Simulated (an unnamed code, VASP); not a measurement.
# La: VASP beside the unnamed code

```
La
1.0
    -2.19766    2.67112    1.95870
     2.67112   -2.19766    1.95870
     4.45458    4.45458   -1.09155
La
2
Direct
  0.04150 0.95850 0.00000
  0.70850 0.29150 0.50000
```

Alike in both runs: task single point; functional BLYP; k mesh 11 × 11 × 6; occupations fermi-dirac, width 0.1 eV; no spin polarisation.

```csv
,VASP,unnamed code
version,VASP 6.6.1,unnamed code
potentials or method,"VASP PAW PBE potentials, release 64 (La)","plane waves (420 eV) with PAW, scalar-relativistic"
plane-wave cutoff (eV),500,420
valence electrons in the cell,22,22
```

VASP gave:

```
pressure (GPa)                                                : -1.7
traceless stress, the component that is largest in VASP (GPa) : -0.09
```

Q: Which values does the unnamed code return?

A: Pressure (GPa): -1.7; traceless stress, the component that is largest in VASP (GPa): -0.08.

VASP's potentials were made for PBE, not for BLYP.

Neither program's run includes spin-orbit coupling.
